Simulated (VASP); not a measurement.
# Ca (Fm-3m) in VASP: relaxation of cell and atoms with LDA

Aim: the relaxation of cell and atoms of Ca with LDA.

Everything below comes from runs of VASP 6.6.1. Logs are shortened: lines on timing, memory, paths and dates and some standing lists are left out, and cuts for length are marked.

**1. The cell of the first run**

The structure is cubic, space group Fm-3m (No. 225). The conventional cell has a = 5.588 Å, b = 5.588 Å, c = 5.588 Å, α = 90.00°, β = 90.00°, γ = 90.00°. Ca (site symmetry m-3m) has 12 Ca at 3.95 Å within 5.2 Å.

**2. Relaxation of cell and atoms, LDA**

Input file INCAR:

```
PREC = Accurate
ENCUT = 500
EDIFF = 1E-7
ISMEAR = 1
SIGMA = 0.05
LREAL = F
LASPH = T
NELM = 120
ALGO = Normal
ISIF = 3
LWAVE = F
LCHARG = F
IBRION = 2
NSW = 80
EDIFFG = -0.03
GGA_COMPAT = F
NELMIN = 4
```

Input file KPOINTS:

```
Automatic mesh
0
Gamma
  8 8 8
```

Input file POSCAR:

```
Ca
1.0
    0.0000000000      2.7942000000      2.7942000000
    2.7942000000      0.0000000000      2.7942000000
    2.7942000000      2.7942000000      0.0000000000
Ca
1
Direct
    0.0000000000      0.0000000000      0.0000000000
```

Potentials or basis: VASP PAW LDA potentials, release 64 (Ca_sv).

Launch:

```console
$ cat potpaw_LDA.64/Ca_sv/POTCAR > POTCAR
$ mpirun -np 1 vasp_std > vasp.out
```

OUTCAR:

```text
PREC = Accurate
   ENCUT = 500
   EDIFF = 1E-7
   ISMEAR = 1
   LREAL = F
   LASPH = T
   NELM = 120
   ISIF = 3
   IBRION = 2
   NSW = 80
   EDIFFG = -0.03
   NELMIN = 4

 ion  position               nearest neighbor table
   1  0.000  0.000  0.000-

  LATTYP: Found a face centered cubic cell.
 ALAT       =     5.5884000000

  Lattice vectors:

 A1 = (   0.0000000000,   2.7942000000,   2.7942000000)
 A2 = (   2.7942000000,   0.0000000000,   2.7942000000)
 A3 = (   2.7942000000,   2.7942000000,   0.0000000000)

Analysis of symmetry for initial positions (statically):
=====================================================================
 Subroutine PRICEL returns:
 Original cell was already a primitive cell.

 Routine SETGRP: Setting up the symmetry group for a
 face centered cubic supercell.

 Subroutine GETGRP returns: Found 48 space group operations
 (whereof 48 operations were pure point group operations)
 out of a pool of 48 trial point group operations.

The static configuration has the point symmetry O_h .

Analysis of symmetry for dynamics (positions and initial velocities):
=====================================================================
 Subroutine PRICEL returns:
 Original cell was already a primitive cell.

 Routine SETGRP: Setting up the symmetry group for a
 face centered cubic supercell.

 Subroutine GETGRP returns: Found 48 space group operations
 (whereof 48 operations were pure point group operations)
 out of a pool of 48 trial point group operations.

The dynamic configuration has the point symmetry O_h .

 Subroutine INISYM returns: Found 48 space group operations
 (whereof 48 operations are pure point group operations),
 and found     1 'primitive' translations

----------------------------------------------------------------------------------------

                                     Primitive cell

  volume of cell :      43.6317

  direct lattice vectors                    reciprocal lattice vectors
     0.000000000  2.794200000  2.794200000    -0.178942094  0.178942094  0.178942094
     2.794200000  0.000000000  2.794200000     0.178942094 -0.178942094  0.178942094
     2.794200000  2.794200000  0.000000000     0.178942094  0.178942094 -0.178942094

  length of vectors
     3.951595536  3.951595536  3.951595536     0.309936799  0.309936799  0.309936799

  position of ions in fractional coordinates (direct lattice)
     0.000000000  0.000000000  0.000000000

  ion indices of the primitive-cell ions
   primitive index   ion index
                 1           1

----------------------------------------------------------------------------------------

 KPOINTS: Automatic mesh

Automatic generation of k-mesh.
 Grid dimensions read from file:
 generate k-points for:    8    8    8

 Generating k-lattice:

  Cartesian coordinates                     Fractional coordinates (reciprocal lattice)
    -0.022367762  0.022367762  0.022367762     0.125000000  0.000000000  0.000000000
     0.022367762 -0.022367762  0.022367762     0.000000000  0.125000000  0.000000000
     0.022367762  0.022367762 -0.022367762     0.000000000  0.000000000  0.125000000

  Length of vectors
     0.038742100  0.038742100  0.038742100

  Shift w.r.t. Gamma in fractional coordinates (k-lattice)
     0.000000000  0.000000000  0.000000000

 Subroutine IBZKPT returns following result:
 ===========================================

 Found     29 irreducible k-points:

 Following reciprocal coordinates:
            Coordinates               Weight
  0.000000  0.000000  0.000000      1.000000
  0.125000  0.000000  0.000000      8.000000
  0.250000  0.000000  0.000000      8.000000
  0.375000  0.000000  0.000000      8.000000
  0.500000  0.000000  0.000000      4.000000
  0.125000  0.125000  0.000000      6.000000
[... 16 lines left out ...]
  0.500000  0.250000  0.125000     48.000000
 -0.375000  0.250000  0.125000     24.000000
 [... further k-points ...]
   k-points           NKPTS =     29   k-points in BZ     NKDIM =     29   number of bands    NBANDS=      9
   number of dos      NEDOS =    301   number of ions     NIONS =      1
   total plane-waves  NPLWV =  27000
   dimension x,y,z NGX =    30 NGY =   30 NGZ =   30
   dimension x,y,z NGXF=    60 NGYF=   60 NGZF=   60
   ions per type =               1
   NGX,Y,Z   is equivalent  to a cutoff of  12.62, 12.62, 12.62 a.u.
   NGXF,Y,Z  is equivalent  to a cutoff of  25.24, 25.24, 25.24 a.u.
 SYSTEM =  unknown system
   PREC   = accura    normal or accurate (medium, high low for compatibility)
   ISTART =      0    job   : 0-new  1-cont  2-samecut
   ICHARG =      2    charge: 1-file 2-atom 10-const
   ISPIN  =      1    spin polarized calculation?
   LNONCOLLINEAR =      F non collinear calculations
   LSORBIT =      F    spin-orbit coupling
   LASPH  =      T    aspherical Exc in radial PAW
   ENCUT  =  500.0 eV  36.75 Ry    6.06 a.u.   7.20  7.20  7.20*2*pi/ulx,y,z
   NELM   =    120;   NELMIN=  4; NELMDL= -5     # of ELM steps
   EDIFF  = 0.1E-06   stopping-criterion for ELM
   LREAL  =      F    real-space projection
   EDIFFG = -.3E-01   stopping-criterion for IOM
   NSW    =     80    number of steps for IOM
   IBRION =      2    ionic relax: 0-MD 1-quasi-New 2-CG
   NFREE  =      1    steps in history (QN), initial steepest desc. (CG)
   ISIF   =      3    stress and relaxation
   ISYM   =      2    0-nonsym 1-usesym 2-fastsym
   POTIM  = 0.5000    time-step for ionic-motion
   TEBEG  =    0.0;   TEEND  =   0.0 temperature during run
   PSTRESS=    0.0 pullay stress
   NELECT =      10.0000    total number of electrons
   NUPDOWN=      -1.0000    fix difference up-down
   EMIN   =  10.00;   EMAX   =-10.00  energy-range for DOS
   EFERMI =   0.00;   METHOD = LEGACY
   ISMEAR =     1;   SIGMA  =   0.05  broadening in eV -4-tet -1-fermi 0-gaus
   EFERMI_NEDOS =   21; number of points for ismear=-14 and -15
   IALGO  =     38    algorithm
   IMIX   =      4    mixing-type and parameters
     AMIX     =   0.40;   BMIX     =  1.00
     AMIX_MAG =   1.60;   BMIX_MAG =  1.00
  volume/ion in A,a.u.               =      43.63       294.44
  Fermi-wavevector in a.u.,A,eV,Ry     =   1.001861  1.893242 13.656506  1.003725
  Thomas-Fermi vector in A             =   2.134310
   LORBIT       =      0    0 simple, 1 ext, 2 COOP (PROOUT), +10 PAW based schemes
   GGA     = CA    functional components
   LHFCALC =     F    Hartree Fock is set to
   AEXX    =    0.0000 exact exchange contribution
   IVDW    =     0    specifies the selected vdW correction
   LEPSILON=     F    determine dielectric tensor
   LRPA    =     F    only Hartree local field effects (RPA)
 conjugate gradient relaxation of ions
 non-spin polarized calculation
 Methfessel and Paxton  Order N= 1 SIGMA  =   0.05
  energy-cutoff  :      500.00
  volume of cell :       43.63
 maximum number of plane-waves:      1124
 NGX is ok and might be reduce to    30

--------------------------------------- Ionic step        1  -------------------------------------------

 number of electron      10.0000000 magnetization

 number of electron       9.9999997 magnetization

 Free energy of the ion-electron system (eV)
  ---------------------------------------------------
  ext. energy  EPLUGINS =         0.00000000
  ---------------------------------------------------
  free energy    TOTEN  =        -2.16568324 eV

  energy without entropy =       -2.16583679  energy(sigma->0) =       -2.16573442

------------------------ aborting loop because EDIFF is reached ----------------------------------------

  FORCE on cell =-STRESS in cart. coord.  units (eV):
  Direction    XX          YY          ZZ          XY          YZ          ZX
  --------------------------------------------------------------------------------------
  -------------------------------------------------------------------------------------
  Total       -0.5902346     -0.5902346     -0.5902346      0.0000000      0.0000000      0.0000000
  in kB      -21.6736877    -21.6736877    -21.6736877      0.0000000      0.0000000      0.0000000
  external PRESSURE =     -21.6736877 kB  Pullay stress =       0.0000000 kB
[... 90 lines left out ...]
  energy  without entropy=       -2.2072285958  energy(sigma->0) =       -2.20775586

--------------------------------------- Ionic step        4  -------------------------------------------

 number of electron       9.9999999 magnetization

 Free energy of the ion-electron system (eV)
  ---------------------------------------------------
  ext. energy  EPLUGINS =         0.00000000
  ---------------------------------------------------
  free energy    TOTEN  =        -2.20816194 eV

  energy without entropy =       -2.20751265  energy(sigma->0) =       -2.20794551

 E-fermi :   2.2158     XC(G=0):  -8.3303

 val. band max:        2.1899779991   @ k =  -0.3750   0.3750   0.0000
 cond. band min:       2.2284605693   @ k =  -0.3750   0.2500   0.1250
 fundamental gap:      0.0384825702
 Fermi energy:         2.2157745456

 k-point     1 :       0.0000    0.0000    0.0000
  band No.  band energies     occupation
      1     -39.0577      2.00000
      2     -20.2472      2.00000
      3     -20.2472      2.00000
      4     -20.2472      2.00000
      5      -1.9735      2.00000
      6       4.6044      0.00000
      7       4.6044      0.00000
      8       4.6044      0.00000
      9       5.8232      0.00000
[... 265 lines left out ...]
 k-point    24 :      -0.3750    0.2500    0.1250
  band No.  band energies     occupation
      1     -39.0291      2.00000
      2     -20.4337      2.00000
      3     -20.3327      2.00000
      4     -20.2943      2.00000
      5       1.8812      2.00000
      6       2.2285      0.58551
      7       3.7244      0.00000
      8       4.9684      0.00000
      9       6.4346      0.00000

 [... further k-points ...]

------------------------ aborting loop because EDIFF is reached ----------------------------------------

  FORCE on cell =-STRESS in cart. coord.  units (eV):
  Direction    XX          YY          ZZ          XY          YZ          ZX
  --------------------------------------------------------------------------------------
  -------------------------------------------------------------------------------------
  Total        0.0021807      0.0021807      0.0021807     -0.0000000     -0.0000000     -0.0000000
  in kB        0.0925572      0.0925572      0.0925572     -0.0000000     -0.0000000     -0.0000000
  external PRESSURE =       0.0925572 kB  Pullay stress =       0.0000000 kB
[... 16 lines left out ...]
  FREE ENERGIE OF THE ION-ELECTRON SYSTEM (eV)
  ---------------------------------------------------
  free  energy   TOTEN  =        -2.2081619397 eV

  energy  without entropy=       -2.2075126477  energy(sigma->0) =       -2.20794551

 reached required accuracy - stopping structural energy minimisation
```

It took 39 s on 1 thread of Intel Xeon 8481C, shared host; peak memory 0.16 GiB.

Results:

```yaml
Free_energy: -2.2082 eV
Relaxed_volume: 37.75 Å³/atom
Relaxed_cell: a = 3.765 Å, b = 3.765 Å, c = 3.765 Å, α = 60.00°, β = 60.00°, γ = 60.00°
Space_group_after_relaxing_to_0.1_Å: Fm-3m (No. 225)
Energy_gained_by_relaxing: 42.5 meV/atom
Ionic_steps: 4
Pressure_after_relaxing: 0.0 GPa
Band_gap_on_the_k_mesh: zero (bands 5 and 6 overlap by 0.12 eV)
```

The path:
| step | energy change (eV) | largest force (eV/Å) | pressure (GPa) | volume (Å³) |
| --- | --- | --- | --- | --- |
| 1 | 0.0000 | 0.0000 | -2.17 | 43.63 |
| 2 | -0.0357 | 0.0000 | -0.93 | 40.01 |
| 3 | -0.0423 | 0.0000 | -0.15 | 38.08 |
| 4 | -0.0425 | 0.0000 | 0.01 | 37.75 |

Final structure:
```
CELL_PARAMETERS angstrom
0.00000 2.66248 2.66248
2.66248 0.00000 2.66248
2.66248 2.66248 0.00000
ATOMIC_POSITIONS crystal
Ca 0.00000 0.00000 0.00000
```

Levels at points of the mesh, in eV from the Fermi level:
```csv
k point,band 1,band 2,band 3,band 4,band 5,band 6,band 7,band 8,band 9
"(0.00, 0.00, 0.00)",-41.27,-22.46,-22.46,-22.46,-4.19,2.39,2.39,2.39,3.61
"(0.50, 0.00, 0.00)",-41.25,-22.68,-22.49,-22.49,-1.06,0.03,2.27,2.27,4.40
"(0.50, 0.50, 0.00)",-41.24,-22.67,-22.54,-22.54,-0.58,0.45,1.26,4.39,4.61
```

The gap in the log of VASP goes by the Fermi energy; the results here count the filled bands.